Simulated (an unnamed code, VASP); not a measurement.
# Two plane-wave programs on Ti3Al

```
CELL_PARAMETERS angstrom
2.94606 0.00000 0.00000
-1.47303 2.55136 0.00000
0.00000 0.00000 9.29798
ATOMIC_POSITIONS crystal
Ti 0.66667 0.33333 0.00000
Ti 0.33333 0.66667 0.75117
Ti 0.33333 0.66667 0.24883
Al 0.66667 0.33333 0.50000
```

Alike in both runs: task single point; functional PBEsol; k mesh 18 × 18 × 6; occupations gaussian, width 0.15 eV; no spin polarisation.

```csv
,VASP,unnamed code
version,VASP 6.6.1,unnamed code
potentials or method,"VASP PAW PBE potentials, release 64 (Ti_sv, Al)","scalar-relativistic, plane waves, PAW"
plane-wave cutoff (eV),520,520
valence electrons in the cell,39,39
```

|  | VASP | unnamed code | unnamed code less VASP |
| --- | --- | --- | --- |
| gap on the k mesh at the Fermi level (eV) | none | none | - |
| pressure (GPa) | -5.6 | -5.5 | +0.11 |
| traceless stress, the component that is largest in VASP (GPa) | -0.29 | -0.32 | -0.034 |
| rms of the force components (eV/Å) | 0.017 | 0.013 | -0.0037 |

VASP's potentials were made for PBE, not for PBEsol, and the unnamed code warns of the same on its side. Atom by atom the forces differ by 0.004 eV/Å (rms over components). A gap of «none» marks a metal or a gap that the smearing closes. With one functional, cell and mesh, what is left measures potentials, basis and numerics.

Time and hardware:

|  | VASP | unnamed code |
| --- | --- | --- |
| wall time | not given | 25 s |
| run on | 1 core | 2 threads |
| processor | Intel Xeon Platinum 8375C (Ice Lake) | Arm Neoverse N1 |
| launch command | `mpirun -np 1 vasp_std > vasp.out` | `dft run input.yaml --threads 2 --pin off --max-ram 4096MiB --backend cpu --events-out ev --progress --plain --runs-dir out` |

Each time is that of a single run on a host shared with other jobs, which can slow it. A time includes anything else that the run computed. The unnamed code was a development build. These times show the scale of the cost.
